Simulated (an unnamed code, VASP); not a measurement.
**HPt6 in VASP and in the unnamed code**

```xyz
14
Lattice="5.6146 0.0000 0.0000 -2.8073 4.8624 0.0000 0.0000 0.0000 22.6197" Properties=species:S:1:pos:R:3 pbc="T T T"
Pt    1.4036    0.8104    4.0000
Pt    0.0000    3.2416    4.0000
Pt    4.2109    0.8104    4.0000
Pt    2.8073    3.2416    4.0000
Pt    0.0000    1.6208    6.3100
Pt   -1.4036    4.0520    6.3100
Pt    2.8073    1.6208    6.3100
Pt    1.4036    4.0520    6.3100
Pt    0.0000    0.0000    8.6197
Pt   -1.4036    2.4312    8.6197
Pt    2.8073    0.0000    8.6197
Pt    1.4036    2.4312    8.6197
H     0.0000    1.6837   10.3497
H     0.0000    3.1787   10.3497
```

Alike in both runs: task single point; functional PBE; k mesh 6 × 6 × 1; occupations gaussian, width 0.1 eV; no spin polarisation.

```csv
,VASP,unnamed code
version,VASP 6.6.1,unnamed code
potentials or method,"VASP PAW PBE potentials, release 64 (Pt, H)","scalar-relativistic, plane waves, PAW"
plane-wave cutoff (eV),520,420
valence electrons in the cell,122,218
```

|  | VASP | unnamed code | unnamed code less VASP |
| --- | --- | --- | --- |
| gap on the k mesh at the Fermi level (eV) | none | none | - |
| rms of the force components (eV/Å) | 0.448 | 0.451 | +0.0027 |

Atom by atom the forces differ by 0.009 eV/Å (rms over components). A gap of «none» marks a metal or a gap that the smearing closes. VASP's potentials hold 122 valence electrons a cell and the unnamed code's 218, so a difference there can come from the potentials and not from the codes.

Neither program's run includes spin-orbit coupling.

Time and hardware:

- unnamed code: 28 s of wall time on 4 threads of an Arm Neoverse V1, started by `dft run input.yaml --threads 4 --pin off --max-ram 12288MiB --backend cpu --events-out ev --progress --plain --runs-dir out`.

Each time is that of a single run on a host shared with other jobs, which can slow it. A run may also have computed things that aren't shown. The unnamed code was a development build. These times show the scale of the cost.
